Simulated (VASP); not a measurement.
# WS2 (R3m) in VASP: further runs, part 2 of 2

VASP 6.6.1.

## Step 3: Single point, PBE+D3(BJ)

Contents of INCAR:

```
PREC = Accurate ; ENCUT = 520
EDIFF = 1E-6 ; ISMEAR = 0
SIGMA = 0.05 ; LREAL = False
LASPH = True ; NELM = 80
ALGO = Normal ; ISIF = 2
LWAVE = False ; LCHARG = True
GGA = PE ; IVDW = 12
LELF = True ; LVHAR = True
NBANDS = 20
```

Contents of KPOINTS:

```
Automatic mesh
0
Gamma
  12 12 12
```

Contents of POSCAR:

```
WS2
1.0
    1.5531357985      0.8967033713      6.2389748710
   -1.5531357985      0.8967033713      6.2389748710
    0.0000000000     -1.7934067426      6.2389748711
W S
1 2
Direct
    0.9993445368      0.9993445368      0.9993445368
    0.7527776226      0.7527776226      0.7527776226
    0.5791778407      0.5791778407      0.5791778407
```

Potentials or basis: VASP PAW PBE potentials, release 64 (W_sv, S).

The run is started by

```bash
$ cat potpaw_PBE.64/W_sv/POTCAR potpaw_PBE.64/S/POTCAR > POTCAR
$ mpirun -np 1 vasp_std > vasp.out
```

OUTCAR:

```text
PREC = Accurate
   ENCUT = 520
   EDIFF = 1E-6
   ISMEAR = 0
   LREAL = False
   LASPH = True
   NELM = 80
   ISIF = 2
   GGA = PE
   IVDW = 12
 IVDW          = 12

 ion  position               nearest neighbor table
   1  0.999  0.999  0.999-   2 2.42   2 2.42   2 2.42   3 2.42   3 2.42   3 2.42
   2  0.753  0.753  0.753-   1 2.42   1 2.42   1 2.42
   3  0.579  0.579  0.579-   1 2.42   1 2.42   1 2.42

  LATTYP: Found a trigonal (rhomboedric) cell.
 ALAT       =     6.4916188417
 COS(alpha) =     0.8855165176

  Lattice vectors:

 A1 = (   1.5531357985,   0.8967033713,   6.2389748710)
 A2 = (  -1.5531357985,   0.8967033713,   6.2389748710)
 A3 = (   0.0000000000,  -1.7934067426,   6.2389748711)

Analysis of symmetry for initial positions (statically):
=====================================================================
 Subroutine PRICEL returns:
 Original cell was already a primitive cell.

 Routine SETGRP: Setting up the symmetry group for a
 trigonal (rhombohedral) supercell.

 Subroutine GETGRP returns: Found  6 space group operations
 (whereof  6 operations were pure point group operations)
 out of a pool of 12 trial point group operations.

The static configuration has the point symmetry C_3v.

Analysis of symmetry for dynamics (positions and initial velocities):
=====================================================================
 Subroutine PRICEL returns:
 Original cell was already a primitive cell.

 Routine SETGRP: Setting up the symmetry group for a
 trigonal (rhombohedral) supercell.

 Subroutine GETGRP returns: Found  6 space group operations
 (whereof  6 operations were pure point group operations)
 out of a pool of 12 trial point group operations.

The dynamic configuration has the point symmetry C_3v.

 Subroutine INISYM returns: Found  6 space group operations
 (whereof  6 operations are pure point group operations),
 and found     1 'primitive' translations

----------------------------------------------------------------------------------------

                                     Primitive cell

  volume of cell :      52.1342

  direct lattice vectors                    reciprocal lattice vectors
     1.553135799  0.896703371  6.238974871     0.321929351  0.185865998  0.053427581
    -1.553135799  0.896703371  6.238974871    -0.321929351  0.185865998  0.053427581
     0.000000000 -1.793406743  6.238974871     0.000000000 -0.371731995  0.053427581

  length of vectors
     6.491618842  6.491618842  6.491618842     0.375551837  0.375551837  0.375551837

  position of ions in fractional coordinates (direct lattice)
     0.999344537  0.999344537  0.999344537
     0.752777623  0.752777623  0.752777623
     0.579177841  0.579177841  0.579177841

  ion indices of the primitive-cell ions
   primitive index   ion index
                 1           1
                 2           2
                 3           3

----------------------------------------------------------------------------------------

 KPOINTS: Automatic mesh

Automatic generation of k-mesh.
 Grid dimensions read from file:
 generate k-points for:   12   12   12

 Generating k-lattice:

  Cartesian coordinates                     Fractional coordinates (reciprocal lattice)
     0.026827446  0.015488833  0.004452298     0.083333333 -0.000000000  0.000000000
    -0.026827446  0.015488833  0.004452298    -0.000000000  0.083333333  0.000000000
     0.000000000 -0.030977666  0.004452298     0.000000000  0.000000000  0.083333333

  Length of vectors
     0.031295986  0.031295986  0.031295986

  Shift w.r.t. Gamma in fractional coordinates (k-lattice)
     0.000000000  0.000000000  0.000000000

 Subroutine IBZKPT returns following result:
 ===========================================

 Found    189 irreducible k-points:

 Following reciprocal coordinates:
            Coordinates               Weight
  0.000000  0.000000  0.000000      1.000000
  0.083333  0.000000 -0.000000      6.000000
  0.166667  0.000000 -0.000000      6.000000
  0.250000  0.000000 -0.000000      6.000000
  0.333333  0.000000 -0.000000      6.000000
  0.416667  0.000000 -0.000000      6.000000
[... 16 lines left out ...]
  0.500000  0.166667 -0.000000     12.000000
 -0.416667  0.166667  0.000000     12.000000
 [... further k-points ...]
   k-points           NKPTS =    189   k-points in BZ     NKDIM =    189   number of bands    NBANDS=     20
   number of dos      NEDOS =    301   number of ions     NIONS =      3
   total plane-waves  NPLWV = 110592
   dimension x,y,z NGX =    48 NGY =   48 NGZ =   48
   dimension x,y,z NGXF=    96 NGYF=   96 NGZF=   96
   ions per type =               1   2
   NGX,Y,Z   is equivalent  to a cutoff of  12.29, 12.29, 12.29 a.u.
   NGXF,Y,Z  is equivalent  to a cutoff of  24.58, 24.58, 24.58 a.u.
 SYSTEM =  unknown system
   PREC   = accura    normal or accurate (medium, high low for compatibility)
   ISTART =      0    job   : 0-new  1-cont  2-samecut
   ICHARG =      2    charge: 1-file 2-atom 10-const
   ISPIN  =      1    spin polarized calculation?
   LNONCOLLINEAR =      F non collinear calculations
   LSORBIT =      F    spin-orbit coupling
   LASPH  =      T    aspherical Exc in radial PAW
   ENCUT  =  520.0 eV  38.22 Ry    6.18 a.u.  12.07 12.07 12.07*2*pi/ulx,y,z
   NELM   =     80;   NELMIN=  2; NELMDL= -5     # of ELM steps
   EDIFF  = 0.1E-05   stopping-criterion for ELM
   LREAL  =      F    real-space projection
   EDIFFG = 0.1E-04   stopping-criterion for IOM
   NSW    =      0    number of steps for IOM
   IBRION =     -1    ionic relax: 0-MD 1-quasi-New 2-CG
   NFREE  =      0    steps in history (QN), initial steepest desc. (CG)
   ISIF   =      2    stress and relaxation
   ISYM   =      2    0-nonsym 1-usesym 2-fastsym
   POTIM  = 0.5000    time-step for ionic-motion
   TEBEG  =    0.0;   TEEND  =   0.0 temperature during run
   PSTRESS=    0.0 pullay stress
   NELECT =      26.0000    total number of electrons
   NUPDOWN=      -1.0000    fix difference up-down
   EMIN   =  10.00;   EMAX   =-10.00  energy-range for DOS
   EFERMI =   0.00;   METHOD = LEGACY
   ISMEAR =     0;   SIGMA  =   0.05  broadening in eV -4-tet -1-fermi 0-gaus
   EFERMI_NEDOS =   21; number of points for ismear=-14 and -15
   IALGO  =     38    algorithm
   IMIX   =      4    mixing-type and parameters
     AMIX     =   0.40;   BMIX     =  1.00
     AMIX_MAG =   1.60;   BMIX_MAG =  1.00
  volume/ion in A,a.u.               =      17.38       117.27
  Fermi-wavevector in a.u.,A,eV,Ry     =   1.298250  2.453337 22.931986  1.685453
  Thomas-Fermi vector in A             =   2.429591
   LORBIT       =      0    0 simple, 1 ext, 2 COOP (PROOUT), +10 PAW based schemes
   GGA     = PE    functional components
   LHFCALC =     F    Hartree Fock is set to
   AEXX    =    0.0000 exact exchange contribution
   IVDW    =    12    specifies the selected vdW correction
   LEPSILON=     F    determine dielectric tensor
   LRPA    =     F    only Hartree local field effects (RPA)
 non-spin polarized calculation
 Gauss-broadening in eV      SIGMA  =   0.05
  energy-cutoff  :      520.00
  volume of cell :       52.13
 maximum number of plane-waves:      1418
   NGX = 25   NGY = 25   NGZ = 25

 number of electron      26.0000001 magnetization

 Free energy of the ion-electron system (eV)
  ---------------------------------------------------
  ext. energy  EPLUGINS =         0.00000000
  ---------------------------------------------------
  free energy    TOTEN  =       -23.53981667 eV

  energy without entropy =      -23.53981667  energy(sigma->0) =      -23.53981667

 E-fermi :   7.7924     XC(G=0): -11.0942

 val. band max:        7.4563358047   @ k =   0.5000   0.5000   0.5000
 cond. band min:       8.5303075923   @ k =  -0.1667   0.1667   0.0000
 fundamental gap:      1.0739717876
 Fermi energy:         7.7923952996

 k-point     1 :       0.0000    0.0000    0.0000
  band No.  band energies     occupation
      1     -66.8606      2.00000
      2     -31.1417      2.00000
      3     -30.8957      2.00000
      4     -30.8957      2.00000
      5      -7.9262      2.00000
      6      -6.0739      2.00000
[... 12 lines left out ...]
     19      15.7908      0.00000
[... 513 lines left out ...]
      4     -31.0599      2.00000
      5      -5.3088      2.00000
      6      -5.1901      2.00000
[... 12 lines left out ...]
     19      15.8645      0.00000
     20      16.1691      0.00000

 [... further k-points ...]

------------------------ aborting loop because EDIFF is reached ----------------------------------------

 Edisp (eV)   -1.30874

 E8    (eV) :    -0.5500

  FORCE on cell =-STRESS in cart. coord.  units (eV):
  Direction    XX          YY          ZZ          XY          YZ          ZX
  --------------------------------------------------------------------------------------
  -------------------------------------------------------------------------------------
  Total       0.87878     0.87878    -2.22308     0.00000    -0.00000    -0.00000
  in kB      27.00650    27.00650   -68.31938     0.00000    -0.00000    -0.00000
  external pressure =       -4.77 kB  Pullay stress =        0.00 kB

 VOLUME and BASIS-vectors are now :
 -----------------------------------------------------------------------------
  energy-cutoff  :      520.00
  volume of cell :       52.13
      direct lattice vectors                 reciprocal lattice vectors
     1.553135799  0.896703371  6.238974871     0.321929351  0.185865998  0.053427581
    -1.553135799  0.896703371  6.238974871    -0.321929351  0.185865998  0.053427581
     0.000000000 -1.793406743  6.238974871     0.000000000 -0.371731995  0.053427581

 POSITION                                       TOTAL-FORCE (eV/Angst)
 -----------------------------------------------------------------------------------
      0.00000      0.00000     18.70466         0.000000      0.000000     -0.001053
      0.00000      0.00000     14.08968         0.000000     -0.000000     -0.598455
      0.00000      0.00000     10.84043         0.000000      0.000000      0.599508
 -----------------------------------------------------------------------------------
    total drift:                               -0.000000      0.000000      0.000154

  FREE ENERGIE OF THE ION-ELECTRON SYSTEM (eV)
  ---------------------------------------------------
  free  energy   TOTEN  =       -24.8485570007 eV

  energy  without entropy=      -24.8485570007  energy(sigma->0) =      -24.84855700
```

OSZICAR:

```text
N       E                     dE             d eps       ncg     rms          rms(c)
DAV:   1     0.199033506139E+03    0.19903E+03   -0.13059E+04  7560   0.130E+03
DAV:   2    -0.143486252064E+02   -0.21338E+03   -0.20608E+03  8872   0.343E+02
DAV:   3    -0.246987649090E+02   -0.10350E+02   -0.10232E+02  9468   0.708E+01
DAV:   4    -0.248489953605E+02   -0.15023E+00   -0.15011E+00  9192   0.918E+00
DAV:   5    -0.248514856696E+02   -0.24903E-02   -0.24902E-02  9320   0.124E+00    0.269E+01
DAV:   6    -0.237505605202E+02    0.11009E+01   -0.61437E+00  8348   0.167E+01    0.111E+01
DAV:   7    -0.236078050130E+02    0.14276E+00   -0.17639E+00  7932   0.728E+00    0.567E+00
DAV:   8    -0.235406474796E+02    0.67158E-01   -0.34936E-01  8740   0.392E+00    0.143E+00
DAV:   9    -0.235402991146E+02    0.34836E-03   -0.15708E-02  9228   0.839E-01    0.640E-01
DAV:  10    -0.235398695848E+02    0.42953E-03   -0.56994E-03  8616   0.534E-01    0.639E-02
DAV:  11    -0.235398028738E+02    0.66711E-04   -0.81421E-04  8488   0.192E-01    0.763E-02
DAV:  12    -0.235398063936E+02   -0.35198E-05   -0.53534E-05  8796   0.543E-02    0.317E-02
DAV:  13    -0.235398167472E+02   -0.10354E-04   -0.11545E-05  8424   0.238E-02    0.179E-02
DAV:  14    -0.235398166697E+02    0.77542E-07   -0.23774E-06  7488   0.869E-03
   1 F= -.24848557E+02 E0= -.24848557E+02  d E =-.392539E-24
```

Wall time 6.7 min (1 thread of AMD EPYC 9R45 (Zen 5), shared host); peak memory 0.42 GiB.

What came out:

- Free energy: -24.8486 eV
- Pressure: -0.5 GPa
- Largest force: 0.600 eV/Å
- Band gap on the k mesh: 1.07 eV (least direct gap 2.25 eV)
- Dispersion energy per atom: -0.436 eV

Forces in eV/Å, atoms in the order of the input:
```
W    0.000  0.000 -0.001
S    0.000  0.000 -0.598
S    0.000  0.000  0.600
```

Levels at points of the mesh, in eV from the valence-band top:
| k point | band 9 | band 10 | band 11 | band 12 | band 13 | band 14 | band 15 | band 16 | band 17 | band 18 |
| --- | --- | --- | --- | --- | --- | --- | --- | --- | --- | --- |
| (0.00, 0.00, 0.00) | -2.86 | -1.65 | -1.65 | -1.49 | -1.33 | 2.64 | 2.64 | 2.77 | 2.77 | 5.35 |
| (0.50, 0.00, 0.00) | -5.04 | -3.61 | -2.52 | -1.50 | -1.24 | 2.83 | 2.92 | 4.00 | 4.04 | 4.95 |
| (0.50, 0.50, 0.00) | -4.72 | -3.52 | -3.14 | -1.47 | -1.29 | 2.88 | 3.06 | 3.55 | 4.56 | 5.40 |
| (0.50, 0.50, 0.50) | -2.88 | -2.88 | -1.61 | -1.61 | 0.00 | 2.60 | 2.60 | 2.76 | 2.76 | 5.61 |

Caveat: the stress differs along the axes, from -7 to 3 GPa; spin-orbit coupling is left out, which moves the levels of the heavy elements.
